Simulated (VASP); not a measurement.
# HfB2 (P6/mmm) in VASP: a series of runs, part 2 of 2

VASP 6.6.1.

### 4 Single point, PBE

Contents of INCAR:

```
ALGO = Normal
EDIFF = 1E-6
ENCUT = 500
GGA = PE
GGA_COMPAT = False
ISIF = 2
ISMEAR = 0
ISYM = 0
LASPH = True
LCHARG = True
LELF = True
LREAL = False
LVHAR = True
LWAVE = False
NBANDS = 15
NELM = 120
PREC = Accurate
SIGMA = 0.05
```

Contents of KPOINTS:

```
k-points
0
Gamma
  8 8 8
```

Contents of POSCAR:

```
HfB2
1.0
    3.1433302003      0.0000000000      0.0000000000
   -1.5716651001      2.7222038059      0.0000000000
    0.0000000000      0.0000000000      3.4726475530
Hf B
1 2
Direct
    0.0000000000      0.0000000000      0.0000000000
    0.3333333333      0.6666666667      0.5000000000
    0.6666666667      0.3333333333      0.5000000000
```

Potentials or basis: VASP PAW PBE potentials, release 64 (Hf_pv, B).

Started as:

```sh
$ cat potpaw_PBE.64/Hf_pv/POTCAR potpaw_PBE.64/B/POTCAR > POTCAR
$ mpirun -np 1 vasp_std > vasp.out
```

OUTCAR:

```text
EDIFF = 1E-6
   ENCUT = 500
   GGA = PE
   ISIF = 2
   ISMEAR = 0
   ISYM = 0
   LASPH = True
   LREAL = False
   NELM = 120
   PREC = Accurate

 ion  position               nearest neighbor table
   1  0.000  0.000  0.000-   2 2.51   3 2.51   2 2.51   3 2.51   2 2.51   2 2.51   3 2.51   3 2.51
                             3 2.51   3 2.51   2 2.51   2 2.51
   2  0.333  0.667  0.500-   3 1.81   3 1.81   3 1.81   1 2.51   1 2.51   1 2.51   1 2.51   1 2.51
                             1 2.51
   3  0.667  0.333  0.500-   2 1.81   2 1.81   2 1.81   1 2.51   1 2.51   1 2.51   1 2.51   1 2.51
                             1 2.51

IMPORTANT INFORMATION: All symmetrisations will be switched off!
NOSYMM: (Re-)initialisation of all symmetry stuff for point group C_1.

----------------------------------------------------------------------------------------

                                     Primitive cell

  volume of cell :      29.7147

  direct lattice vectors                    reciprocal lattice vectors
     3.143330200  0.000000000  0.000000000     0.318133933  0.183674712  0.000000000
    -1.571665100  2.722203806  0.000000000     0.000000000  0.367349424  0.000000000
[... 156 lines left out ...]
     13      12.6155      0.00000
     14      12.6338      0.00000
[... 401 lines left out ...]
      2     -22.8248      2.00000
      3     -22.6929      2.00000
      4      -2.4656      2.00000
      5      -0.6186      2.00000
      6       2.7552      2.00000
      7       3.7933      2.00000
      8       6.3391      2.00000
      9       7.8964      0.00000
     10      10.9875      0.00000
     11      12.8736      0.00000
     12      13.4079      0.00000
     13      14.8990      0.00000
     14      16.6860      0.00000
     15      18.0171      0.00000

 [... further k-points ...]

------------------------ aborting loop because EDIFF is reached ----------------------------------------

  FORCE on cell =-STRESS in cart. coord.  units (eV):
  Direction    XX          YY          ZZ          XY          YZ          ZX
  --------------------------------------------------------------------------------------
  -------------------------------------------------------------------------------------
  Total        0.1500064      0.1500046      0.2019405     -0.0000018      0.0000017      0.0000010
  in kB        8.0881483      8.0880476     10.8883639     -0.0000984      0.0000921      0.0000532
  external PRESSURE =       9.0215199 kB  Pullay stress =       0.0000000 kB

 VOLUME and BASIS-vectors are now :
 -----------------------------------------------------------------------------
  energy-cutoff  :      500.00
  volume of cell :       29.71
      direct lattice vectors                 reciprocal lattice vectors
     3.143330200  0.000000000  0.000000000     0.318133933  0.183674712  0.000000000
    -1.571665100  2.722203806  0.000000000     0.000000000  0.367349424  0.000000000
     0.000000000  0.000000000  3.472647553     0.000000000  0.000000000  0.287964726

 POSITION                                       TOTAL-FORCE (eV/Angst)
 -----------------------------------------------------------------------------------
      0.00000      0.00000      0.00000        -0.000000      0.000000      0.000000
     -0.00000      1.81480      1.73632         0.000000      0.000001     -0.000000
      1.57167      0.90740      1.73632        -0.000000     -0.000001     -0.000000
 -----------------------------------------------------------------------------------
    total drift:                                0.000000      0.000000     -0.000000

  FREE ENERGIE OF THE ION-ELECTRON SYSTEM (eV)
  ---------------------------------------------------
  free  energy   TOTEN  =       -26.3948802995 eV

  energy  without entropy=      -26.3942204556  energy(sigma->0) =      -26.39455038
```

OSZICAR:

```text
N       E                     dE             d eps       ncg     rms          rms(c)
DAV:   1     0.278606944836E+02    0.27861E+02   -0.77824E+03  7808   0.981E+02
DAV:   2    -0.272471706192E+02   -0.55108E+02   -0.51784E+02 10401   0.217E+02
DAV:   3    -0.287592489686E+02   -0.15121E+01   -0.15066E+01 10222   0.265E+01
DAV:   4    -0.287653517292E+02   -0.61028E-02   -0.61011E-02  9172   0.208E+00
DAV:   5    -0.287653876556E+02   -0.35926E-04   -0.35927E-04 10180   0.141E-01    0.526E+01
DAV:   6    -0.265067319865E+02    0.22587E+01   -0.28024E+00  9424   0.120E+01    0.385E+01
DAV:   7    -0.264549264814E+02    0.51806E-01   -0.90532E-01  9767   0.694E+00    0.117E+01
DAV:   8    -0.263978614221E+02    0.57065E-01   -0.20470E-01  9144   0.342E+00    0.157E+00
DAV:   9    -0.263949507497E+02    0.29107E-02   -0.14586E-02  8920   0.973E-01    0.344E-01
DAV:  10    -0.263948790126E+02    0.71737E-04   -0.48886E-04 10299   0.177E-01    0.245E-01
DAV:  11    -0.263948833068E+02   -0.42942E-05   -0.43437E-05  9914   0.500E-02    0.118E-01
DAV:  12    -0.263948801450E+02    0.31618E-05   -0.47252E-06  9438   0.173E-02    0.139E-02
DAV:  13    -0.263948802995E+02   -0.15447E-06   -0.22378E-07  4411   0.406E-03
   1 F= -.26394880E+02 E0= -.26394550E+02  d E =-.659844E-03
```

Run time: 63 s. Hardware: 1 thread of Intel Xeon (Emerald Rapids), shared host; peak memory 0.23 GiB.

Results:

| Item | Value |
| --- | --- |
| Free energy | -26.3949 eV |
| Pressure | 0.9 GPa |
| Band gap on the k mesh | zero (bands 8 and 9 overlap by 0.56 eV) |

Stress tensor (GPa, compression positive):
```
0.81 0.00 0.00
0.00 0.81 0.00
0.00 0.00 1.09
```

Levels at points of the mesh, in eV from the Fermi level:
```
           k point  band 5  band 6  band 7  band 8  band 9  band 10  band 11  band 12
(0.00, 0.00, 0.00)   -2.97   -2.91   -2.91   -2.74    4.04     4.04     4.71     4.71
(0.50, 0.00, 0.00)   -9.05   -4.09   -3.43   -2.85    2.13     2.75     5.60     5.72
(0.00, 0.50, 0.00)   -9.05   -4.09   -3.43   -2.85    2.13     2.75     5.60     5.72
(0.50, 0.50, 0.00)   -9.05   -4.09   -3.43   -2.85    2.13     2.75     5.60     5.72
(0.00, 0.00, 0.50)   -8.35   -1.20   -1.20    0.30    0.30     1.02     1.02     2.31
(0.50, 0.00, 0.50)   -7.49   -4.97   -4.69   -2.66    3.99     4.22     6.26     7.26
(0.00, 0.50, 0.50)   -7.49   -4.97   -4.69   -2.66    3.99     4.22     6.26     7.26
(0.50, 0.50, 0.50)   -7.49   -4.97   -4.69   -2.66    3.99     4.22     6.26     7.26
```

Caveat: spin-orbit coupling is left out, which moves the levels of the heavy elements.

### 5 The runs side by side

| cell | smearing | gap on the mesh (eV) | pressure (GPa) |
| --- | --- | --- | --- |
| a = 3.143, b = 3.143, c = 3.473 Å, angles 90.0, 90.0, 120.0°, 3 atoms | fermi-dirac 0.1 eV | none | 0.9 |
| a = 3.164, b = 3.164, c = 3.426 Å, angles 90.0, 90.0, 120.0°, 3 atoms | gaussian 0.05 eV | none | 0.6 |
| a = 3.143, b = 3.143, c = 3.473 Å, angles 90.0, 90.0, 120.0°, 3 atoms | gaussian 0.05 eV | none | 0.9 |

Alike in all rows: task single point; level PBE; potentials or basis VASP PAW PBE potentials, release 64 (Hf_pv, B); no spin polarisation; k mesh 8 × 8 × 8; cutoff (eV) 500.

Caveats: spin-orbit coupling is left out, which moves the levels of the heavy elements; the stress differs along the axes, from -2 to 6 GPa (at least some runs).

Total energies depend on the potentials used, so only differences within one code and one set of settings carry meaning.
